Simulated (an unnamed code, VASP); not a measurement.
**ZrTeSe in VASP and in the unnamed code**

```
Zr Se Te
1.0
     3.76656    0.00000    0.00000
    -1.88328    3.26194    0.00000
     0.00000    0.00000   32.00000
Zr Se Te
1 1 1
Direct
  0.00000 0.00000 0.50417
  0.33333 0.66667 0.55336
  0.33333 0.66667 0.44247
```

Alike in both runs: functional PBE; dispersion D3(BJ); k mesh 12 × 12 × 1; occupations gaussian, width 0.02 eV; no spin polarisation.

The unnamed code relaxed the structure, and its values are those at the end. VASP's run is a single point on that final structure, the one shown.

|  | VASP | unnamed code |
| --- | --- | --- |
| version | VASP 6.6.1 | unnamed code |
| potentials or method | VASP PAW PBE potentials, release 64 (Zr_sv, Se, Te), cutoff 400 eV | scalar-relativistic, plane waves, PAW |
| valence electrons in the cell | 24 | 44 |

VASP gave:

```
gap on the k mesh at the Fermi level (eV) : 0.31
least direct gap on the mesh (eV)         : 0.64
rms of the force components (eV/Å)        : 0.009
```

Problem. Estimate the unnamed code's values.

Solution. gap on the k mesh at the Fermi level (eV): 0.31; least direct gap on the mesh (eV): 0.64; rms of the force components (eV/Å): 0.001.

VASP's potentials hold 24 valence electrons a cell and the unnamed code's 44, so a difference there can come from the potentials and not from the codes.

Spin-orbit coupling is off throughout.

Time and hardware:

- unnamed code: 122 s of wall time on 1 thread of an Intel Xeon Platinum 8259CL (Skylake/Cascade Lake), started by `dft run input.yaml --threads 1 --pin off --max-ram 3072MiB --backend cpu --events-out ev --progress --plain --runs-dir out`.

Each run was timed once on a shared host, so it is rough. The unnamed code's time covers its whole relaxation, of 5 steps. The unnamed code was a development build. These times show the scale of the cost.
